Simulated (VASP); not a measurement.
Input of a VASP 6.6.1 run:

The input INCAR:

```
SYSTEM = RbLi3
ALGO     = Normal         ! electronic algorithm
EDIFF    = 1E-6           ! SCF threshold, eV
ENCUT    = 750            ! plane-wave cutoff, eV
GGA      = PE             ! functional
GGA_COMPAT= .FALSE.      
ISIF     = 2              ! what is computed and relaxed
ISMEAR   = 0              ! smearing method
LASPH    = .TRUE.         ! aspherical terms in the spheres
LCHARG   = .TRUE.         ! write CHGCAR
LELF     = .TRUE.         ! ELF
LREAL    = .FALSE.        ! projectors in reciprocal space
LVHAR    = .TRUE.       
LWAVE    = .FALSE.        ! write WAVECAR
NBANDS   = 17             ! bands
NELM     = 120            ! most SCF steps
PREC     = Accurate       ! precision mode
SIGMA    = 0.1            ! smearing width, eV
```

The input KPOINTS:

```
k-points
0
G
  4 4 4
  0 0 0
```

File POSCAR:

```
RbLi3
1.0
    5.1835612275      0.0000000000      0.0000000000
    0.0000000000      5.1835612275      0.0000000000
    0.0000000000      0.0000000000      5.1835612275
Rb Li
1 3
Direct
    0.0000000000      0.0000000000      0.0000000000
    0.0000000000      0.5000000000      0.5000000000
    0.5000000000      0.0000000000      0.5000000000
    0.5000000000      0.5000000000      0.0000000000
```

Potentials or basis: VASP PAW PBE potentials, release 64 (Rb_sv, Li_sv).

Run with:

```bash
$ cat potpaw_PBE.64/Rb_sv/POTCAR potpaw_PBE.64/Li_sv/POTCAR > POTCAR
$ mpirun -np 1 vasp_std > vasp.out
```

What does it give for the band gap on the k mesh?

Zero (bands 9 and 10 overlap by 1.57 eV).

Estimate the pressure.

0.3 GPa.

The PBE single point behind this (4 atoms in its input) needed 57 s of wall time on one MPI rank of Intel Xeon (Emerald Rapids). The host was shared, so the time is rough.
